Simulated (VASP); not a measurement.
# Cl (Im-3m) in VASP: a series of runs

Runs on Cl. Level: r2SCAN. Tasks: single point, relaxation of cell and atoms.

Everything below comes from runs of VASP 6.6.1. Logs are shortened: lines on timing, memory, paths and dates and some standing lists are left out, and cuts for length are marked.

### Step 1. The cell of the first run

Symmetry: Im-3m, No. 229, cubic system. The conventional cell has a = 3.463 Å, b = 3.463 Å, c = 3.463 Å, α = 90.00°, β = 90.00°, γ = 90.00°. Cl (site symmetry m-3m) has 14 Cl at 3.00 to 3.46 Å within 3.9 Å.

### Step 2. Single point, r2SCAN

Contents of POSCAR:

```
Cl
1.0
   -1.7316048516      1.7316048516      1.7316048516
    1.7316048516     -1.7316048516      1.7316048516
    1.7316048516      1.7316048516     -1.7316048516
Cl
1
Direct
    0.0000000000      0.0000000000      0.0000000000
```

Contents of INCAR.step1:

```
ALGO     = Normal         # electronic algorithm
EDIFF    = 1E-4           # SCF threshold, eV
ENCUT    = 520            # plane-wave cutoff, eV
GGA      = PE             # functional
ISMEAR   = 0              # smearing method
LASPH    = True           # aspherical terms in the spheres
LCHARG   = False          # write CHGCAR
LREAL    = False          # projectors in reciprocal space
LWAVE    = True           # write WAVECAR
NBANDS   = 10             # bands
NELM     = 80             # most SCF steps
PREC     = Accurate       # precision mode
SIGMA    = 0.1            # smearing width, eV
```

Contents of INCAR.step2:

```
ALGO     = Normal         # electronic algorithm
EDIFF    = 1E-6           # SCF threshold, eV
ENCUT    = 520            # plane-wave cutoff, eV
ISIF     = 2              # what is computed and relaxed
ISMEAR   = 0              # smearing method
ISTART   = 1            
LASPH    = True           # aspherical terms in the spheres
LCHARG   = False          # write CHGCAR
LMIXTAU  = True         
LREAL    = False          # projectors in reciprocal space
LWAVE    = False          # write WAVECAR
METAGGA  = R2SCAN         # meta-GGA
NBANDS   = 10             # bands
NELM     = 80             # most SCF steps
PREC     = Accurate       # precision mode
SIGMA    = 0.1            # smearing width, eV
```

Contents of KPOINTS:

```
k-points
0
Gamma
  22 22 22
```

Potentials or basis: VASP PAW PBE potentials, release 64 (Cl).

Command:

```sh
$ cat potpaw_PBE.64/Cl/POTCAR > POTCAR
$ cp INCAR.step1 INCAR
$ mpirun -np 1 vasp_std > vasp.out
$ cp INCAR.step2 INCAR
$ mpirun -np 1 vasp_std > vasp.out
```

OUTCAR:

```text
EDIFF = 1E-6
   ENCUT = 520
   ISIF = 2
   ISMEAR = 0
   ISTART = 1
   LASPH = True
   LREAL = False
   METAGGA = R2SCAN
   NELM = 80
   PREC = Accurate

 ion  position               nearest neighbor table
   1  0.000  0.000  0.000-

  LATTYP: Found a body centered cubic cell.
 ALAT       =     3.4632097032

  Lattice vectors:

 A1 = (  -1.7316048516,   1.7316048516,   1.7316048516)
 A2 = (   1.7316048516,  -1.7316048516,   1.7316048516)
 A3 = (   1.7316048516,   1.7316048516,  -1.7316048516)

Analysis of symmetry for initial positions (statically):
=====================================================================
 Subroutine PRICEL returns:
 Original cell was already a primitive cell.

 Routine SETGRP: Setting up the symmetry group for a
 body centered cubic supercell.

 Subroutine GETGRP returns: Found 48 space group operations
 (whereof 48 operations were pure point group operations)
 out of a pool of 48 trial point group operations.

The static configuration has the point symmetry O_h .

Analysis of symmetry for dynamics (positions and initial velocities):
=====================================================================
 Subroutine PRICEL returns:
 Original cell was already a primitive cell.

 Routine SETGRP: Setting up the symmetry group for a
 body centered cubic supercell.

 Subroutine GETGRP returns: Found 48 space group operations
 (whereof 48 operations were pure point group operations)
 out of a pool of 48 trial point group operations.

The dynamic configuration has the point symmetry O_h .

 Subroutine INISYM returns: Found 48 space group operations
 (whereof 48 operations are pure point group operations),
 and found     1 'primitive' translations

----------------------------------------------------------------------------------------

                                     Primitive cell

  volume of cell :      20.7686

  direct lattice vectors                    reciprocal lattice vectors
    -1.731604852  1.731604852  1.731604852     0.000000000  0.288749480  0.288749480
     1.731604852 -1.731604852  1.731604852     0.288749480  0.000000000  0.288749480
     1.731604852  1.731604852 -1.731604852     0.288749480  0.288749480  0.000000000

  length of vectors
     2.999227582  2.999227582  2.999227582     0.408353430  0.408353430  0.408353430

  position of ions in fractional coordinates (direct lattice)
     0.000000000  0.000000000  0.000000000

  ion indices of the primitive-cell ions
   primitive index   ion index
                 1           1

----------------------------------------------------------------------------------------

 KPOINTS: k-points

Automatic generation of k-mesh.
 Grid dimensions read from file:
 generate k-points for:   22   22   22

 Generating k-lattice:

  Cartesian coordinates                     Fractional coordinates (reciprocal lattice)
     0.000000000  0.013124976  0.013124976     0.045454545  0.000000000  0.000000000
     0.013124976  0.000000000  0.013124976     0.000000000  0.045454545  0.000000000
     0.013124976  0.013124976  0.000000000     0.000000000  0.000000000  0.045454545

  Length of vectors
     0.018561520  0.018561520  0.018561520

  Shift w.r.t. Gamma in fractional coordinates (k-lattice)
     0.000000000  0.000000000  0.000000000

 Subroutine IBZKPT returns following result:
 ===========================================

 Found    328 irreducible k-points:

 Following reciprocal coordinates:
            Coordinates               Weight
  0.000000  0.000000  0.000000      1.000000
  0.045455  0.000000  0.000000     12.000000
  0.090909  0.000000  0.000000     12.000000
  0.136364  0.000000  0.000000     12.000000
  0.181818  0.000000  0.000000     12.000000
  0.227273  0.000000  0.000000     12.000000
[... 16 lines left out ...]
  0.090909  0.090909  0.000000     24.000000
  0.136364  0.090909 -0.000000     48.000000
 [... further k-points ...]
   k-points           NKPTS =    328   k-points in BZ     NKDIM =    328   number of bands    NBANDS=     10
   number of dos      NEDOS =    301   number of ions     NIONS =      1
   total plane-waves  NPLWV =  13824
   dimension x,y,z NGX =    24 NGY =   24 NGZ =   24
   dimension x,y,z NGXF=    48 NGYF=   48 NGZF=   48
   ions per type =               1
   NGX,Y,Z   is equivalent  to a cutoff of  13.30, 13.30, 13.30 a.u.
   NGXF,Y,Z  is equivalent  to a cutoff of  26.61, 26.61, 26.61 a.u.
 SYSTEM =  unknown system
   PREC   = accura    normal or accurate (medium, high low for compatibility)
   ISTART =      1    job   : 0-new  1-cont  2-samecut
   ICHARG =      0    charge: 1-file 2-atom 10-const
   ISPIN  =      1    spin polarized calculation?
   LNONCOLLINEAR =      F non collinear calculations
   LSORBIT =      F    spin-orbit coupling
   LASPH  =      T    aspherical Exc in radial PAW
   ENCUT  =  520.0 eV  38.22 Ry    6.18 a.u.   5.58  5.58  5.58*2*pi/ulx,y,z
   NELM   =     80;   NELMIN=  2; NELMDL=  0     # of ELM steps
   EDIFF  = 0.1E-05   stopping-criterion for ELM
   LREAL  =      F    real-space projection
   EDIFFG = 0.1E-04   stopping-criterion for IOM
   NSW    =      0    number of steps for IOM
   IBRION =     -1    ionic relax: 0-MD 1-quasi-New 2-CG
   NFREE  =      0    steps in history (QN), initial steepest desc. (CG)
   ISIF   =      2    stress and relaxation
   ISYM   =      2    0-nonsym 1-usesym 2-fastsym
   POTIM  = 0.5000    time-step for ionic-motion
   TEBEG  =    0.0;   TEEND  =   0.0 temperature during run
   PSTRESS=    0.0 pullay stress
   NELECT =       7.0000    total number of electrons
   NUPDOWN=      -1.0000    fix difference up-down
   EMIN   =  10.00;   EMAX   =-10.00  energy-range for DOS
   EFERMI =   0.00;   METHOD = LEGACY
   ISMEAR =     0;   SIGMA  =   0.10  broadening in eV -4-tet -1-fermi 0-gaus
   EFERMI_NEDOS =   21; number of points for ismear=-14 and -15
   IALGO  =     38    algorithm
   IMIX   =      4    mixing-type and parameters
     AMIX     =   0.40;   BMIX     =  1.00
     AMIX_MAG =   1.60;   BMIX_MAG =  1.00
  volume/ion in A,a.u.               =      20.77       140.15
  Fermi-wavevector in a.u.,A,eV,Ry     =   1.139302  2.152968 17.660474  1.298008
  Thomas-Fermi vector in A             =   2.276005
   LORBIT       =      0    0 simple, 1 ext, 2 COOP (PROOUT), +10 PAW based schemes
   METAGGA = R2SCAN    functional components
   LHFCALC =     F    Hartree Fock is set to
   AEXX    =    0.0000 exact exchange contribution
   IVDW    =     0    specifies the selected vdW correction
   LEPSILON=     F    determine dielectric tensor
   LRPA    =     F    only Hartree local field effects (RPA)
 non-spin polarized calculation
 Gauss-broadening in eV      SIGMA  =   0.10
  energy-cutoff  :      520.00
  volume of cell :       20.77
 maximum number of plane-waves:       586
   NGX = 11   NGY = 11   NGZ = 11

 number of electron       6.9999999 magnetization

 Free energy of the ion-electron system (eV)
  ---------------------------------------------------
  ext. energy  EPLUGINS =         0.00000000
  ---------------------------------------------------
  free energy    TOTEN  =        -5.21994821 eV

  energy without entropy =       -5.20855332  energy(sigma->0) =       -5.21425077

 E-fermi :   1.7474     XC(G=0): -10.1703

 val. band max:        1.7373479150   @ k =  -0.1364   0.2273   0.0455
 cond. band min:       1.7519426817   @ k =  -0.4545   0.5000   0.0909
 fundamental gap:      0.0145947667
 Fermi energy:         1.7473558306

 k-point     1 :       0.0000    0.0000    0.0000
  band No.  band energies     occupation
      1     -14.4980      2.00000
      2       2.4575      0.00000
      3       2.4575      0.00000
      4       2.4575      0.00000
      5      12.7104      0.00000
      6      16.6434      0.00000
      7      16.6434      0.00000
      8      16.6434      0.00000
      9      19.6117      0.00000
     10      19.6117      0.00000

 k-point     2 :       0.0455    0.0000    0.0000
  band No.  band energies     occupation
      1     -14.4687      2.00000
      2       2.3167      0.00000
      3       2.4191      0.00000
      4       2.4529      0.00000
      5      12.8434      0.00000
      6      16.5384      0.00000
      7      16.6108      0.00000
      8      16.7672      0.00000
      9      19.3935      0.00000
     10      19.5879      0.00000

 k-point     3 :       0.0909    0.0000    0.0000
  band No.  band energies     occupation
      1     -14.3819      2.00000
      2       1.9224      0.01331
      3       2.3094      0.00000
      4       2.4391      0.00000
      5      13.1913      0.00000
      6      16.2530      0.00000
      7      16.4885      0.00000
      8      17.1324      0.00000
      9      18.9994      0.00000
     10      19.5338      0.00000

 k-point     4 :       0.1364    0.0000    0.0000
  band No.  band energies     occupation
      1     -14.2408      2.00000
      2       1.3403      2.00000
      3       2.1431      0.00000
      4       2.4174      0.00000
      5      13.5888      0.00000
      6      15.8542      0.00000
      7      16.3006      0.00000
      8      17.7222      0.00000
      9      18.8041      0.00000
     10      19.4889      0.00000
[... 222 lines left out ...]
 k-point    22 :       0.4545    0.0455    0.0000
  band No.  band energies     occupation
      1     -12.6493      2.00000
      2      -2.9649      2.00000
      3       0.8710      2.00000
      4       2.1546      0.00000
      5      11.6841      0.00000
      6      13.6132      0.00000
      7      20.1736      0.00000
      8      20.6843      0.00000
      9      21.8820      0.00000
     10      24.1155      0.00000

 k-point    23 :       0.0909    0.0909    0.0000
  band No.  band energies     occupation
      1     -14.1583      2.00000
      2       1.0538      2.00000
      3       2.1127      0.00000
      4       2.3032      0.00000
      5      13.8560      0.00000
      6      15.8426      0.00000
      7      15.8439      0.00000
      8      18.2343      0.00000
      9      18.4433      0.00000
     10      19.8408      0.00000

 k-point    24 :       0.1364    0.0909   -0.0000
  band No.  band energies     occupation
      1     -13.9727      2.00000
      2       0.4401      2.00000
      3       1.8950      0.03682
      4       2.2448      0.00000
      5      14.0557      0.00000
      6      15.3861      0.00000
      7      15.8169      0.00000
      8      18.4026      0.00000
      9      19.1194      0.00000
     10      20.0851      0.00000

 [... further k-points ...]

------------------------ aborting loop because EDIFF is reached ----------------------------------------

  FORCE on cell =-STRESS in cart. coord.  units (eV):
  Direction    XX          YY          ZZ          XY          YZ          ZX
  --------------------------------------------------------------------------------------
  -------------------------------------------------------------------------------------
  Total       -0.0197614     -0.0197614     -0.0197614     -0.0000000      0.0000000      0.0000000
  in kB       -1.5244844     -1.5244844     -1.5244844     -0.0000000      0.0000000      0.0000000
  external PRESSURE =      -1.5244844 kB  Pullay stress =       0.0000000 kB

 VOLUME and BASIS-vectors are now :
 -----------------------------------------------------------------------------
  energy-cutoff  :      520.00
  volume of cell :       20.77
      direct lattice vectors                 reciprocal lattice vectors
    -1.731604852  1.731604852  1.731604852     0.000000000  0.288749480  0.288749480
     1.731604852 -1.731604852  1.731604852     0.288749480  0.000000000  0.288749480
     1.731604852  1.731604852 -1.731604852     0.288749480  0.288749480  0.000000000

 POSITION                                       TOTAL-FORCE (eV/Angst)
 -----------------------------------------------------------------------------------
      0.00000      0.00000      0.00000         0.000000     -0.000000     -0.000000
 -----------------------------------------------------------------------------------
    total drift:                                0.000000     -0.000000     -0.000000

  FREE ENERGIE OF THE ION-ELECTRON SYSTEM (eV)
  ---------------------------------------------------
  free  energy   TOTEN  =        -5.2199482100 eV

  energy  without entropy=       -5.2085533248  energy(sigma->0) =       -5.21425077
```

It took 70 s on 1 thread of Intel Xeon 8481C, shared host; peak memory 0.18 GiB.

What came out:

```
Free energy            : -5.2199 eV
Pressure               : -0.2 GPa
Band gap on the k mesh : zero (an odd number of electrons rules out a gap without spin polarisation)
```

Caveat: the PAW data sets were made with another functional, which shifts forces and pressure a little; an odd number of electrons without spin polarisation forces a metal; a magnetic or distorted state may lie lower.

(Part 1 of 2 ends here.)
